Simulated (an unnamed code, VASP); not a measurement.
# Two plane-wave programs on V4Cu3AgO12

INCAR

```
SYSTEM = V4Cu3AgO12
PREC     = Accurate       ! precision mode
ENCUT    = 520            ! plane-wave cutoff, eV
EDIFF    = 1E-8           ! SCF threshold, eV
ISMEAR   = -1             ! smearing method
SIGMA    = 0.05           ! smearing width, eV
LREAL    = .FALSE.        ! projectors in reciprocal space
LASPH    = .TRUE.         ! aspherical terms in the spheres
NELM     = 120            ! most SCF steps
ALGO     = Normal         ! electronic algorithm
ISIF     = 2              ! what is computed and relaxed
LWAVE    = .FALSE.        ! write WAVECAR
LCHARG   = .FALSE.        ! write CHGCAR
GGA      = PE             ! functional
LEFG     = .TRUE.       
NBANDS   = 100            ! bands
GGA_COMPAT= .FALSE.
```

Contents of KPOINTS:

```
Automatic mesh
0
G
  7 7 7
  0 0 0
```

Contents of POSCAR:

```
V4Cu3AgO12
1.0
   -3.6395200000      3.6395200000      3.6395200000
    3.6395200000     -3.6395200000      3.6395200000
    3.6395200000      3.6395200000     -3.6395200000
V Cu Ag O
4 3 1 12
Direct
    0.5000000000      0.5000000000      0.5000000000
    0.0000000000      0.0000000000      0.5000000000
    0.5000000000      0.0000000000      0.0000000000
    0.0000000000      0.5000000000      0.0000000000
    0.0000000000      0.5000000000      0.5000000000
    0.5000000000      0.0000000000      0.5000000000
    0.5000000000      0.5000000000      0.0000000000
    0.0000000000      0.0000000000      0.0000000000
    0.1889000000      0.3088000000      0.4977000000
    0.8111000000      0.6912000000      0.5023000000
    0.8111000000      0.3088000000      0.1199000000
    0.1889000000      0.6912000000      0.8801000000
    0.4977000000      0.1889000000      0.3088000000
    0.5023000000      0.8111000000      0.6912000000
    0.1199000000      0.8111000000      0.3088000000
    0.8801000000      0.1889000000      0.6912000000
    0.3088000000      0.4977000000      0.1889000000
    0.6912000000      0.5023000000      0.8111000000
    0.3088000000      0.1199000000      0.8111000000
    0.6912000000      0.8801000000      0.1889000000
```

Input for the unnamed code:

```yaml
crystal:
  lattice:
    - [-3.63952, 3.63952, 3.63952]
    - [3.63952, -3.63952, 3.63952]
    - [3.63952, 3.63952, -3.63952]
  atoms:
    - { symbol: V, position: [0.5, 0.5, 0.5] }
    - { symbol: V, position: [0.0, 0.0, 0.5] }
    - { symbol: V, position: [0.5, 0.0, 0.0] }
    - { symbol: V, position: [0.0, 0.5, 0.0] }
    - { symbol: Cu, position: [0.0, 0.5, 0.5] }
    - { symbol: Cu, position: [0.5, 0.0, 0.5] }
    - { symbol: Cu, position: [0.5, 0.5, 0.0] }
    - { symbol: Ag, position: [0.0, 0.0, 0.0] }
    - { symbol: O, position: [0.1889, 0.3088, 0.4977] }
    - { symbol: O, position: [0.8111, 0.6912, 0.5023] }
    - { symbol: O, position: [0.8111, 0.3088, 0.1199] }
    - { symbol: O, position: [0.1889, 0.6912, 0.8801] }
    - { symbol: O, position: [0.4977, 0.1889, 0.3088] }
    - { symbol: O, position: [0.5023, 0.8111, 0.6912] }
    - { symbol: O, position: [0.1199, 0.8111, 0.3088] }
    - { symbol: O, position: [0.8801, 0.1889, 0.6912] }
    - { symbol: O, position: [0.3088, 0.4977, 0.1889] }
    - { symbol: O, position: [0.6912, 0.5023, 0.8111] }
    - { symbol: O, position: [0.3088, 0.1199, 0.8111] }
    - { symbol: O, position: [0.6912, 0.8801, 0.1889] }
kpoints:
  mp_grid: { grid: [7, 7, 7] }
scf:
  occupations: { method: fermi_dirac, width: 0.05 }
hamiltonian:
  xc: pbe
  pseudopotentials: { kind: paw }
output:
  forces: true
  stress: true
  populations: true
  efg:
    quadrupole_moments_barn: { V: -0.052, Cu: -0.22, O: -0.02558 }
    contact_densities: true
  write_density: true
  write_potential: true
  elf: true
  volumetric_format: npy
```

Alike in both runs: task electric field gradients; functional PBE; k mesh 7 × 7 × 7; occupations fermi-dirac, width 0.05 eV; no spin polarisation.

|  | VASP | unnamed code |
| --- | --- | --- |
| version | VASP 6.6.1 | unnamed code |
| potentials or method | VASP PAW PBE potentials, release 64 (V_sv, Cu, Ag, O) | plane-wave PAW, scalar-relativistic |
| plane-wave cutoff (eV) | 520 | 420 |
| valence electrons in the cell | 168 | 200 |

|  | VASP | unnamed code | unnamed code less VASP |
| --- | --- | --- | --- |
| pressure (GPa) | 3.4 | 2.6 | -0.78 |
| rms of the force components (eV/Å) | 0.155 | 0.149 | -0.0064 |
| size of Vzz on the site where it differs most (V/Å²) | 62.8 | 57.0 | -5.84 |

Atom by atom the forces differ by 0.010 eV/Å (rms over components). VASP's potentials hold 168 valence electrons a cell and the unnamed code's 200, so a difference there can come from the potentials and not from the codes.

Run times:

- unnamed code: 40 s of wall time on 2 threads of an Arm Neoverse V1, started by `dft run input.yaml --threads 2 --pin off --max-ram 5120MiB --backend cpu --events-out ev --progress --plain --runs-dir out`.

Each run was timed once on a host shared with other jobs, which can slow it. A time includes anything else that the run computed. The unnamed code was a development build.
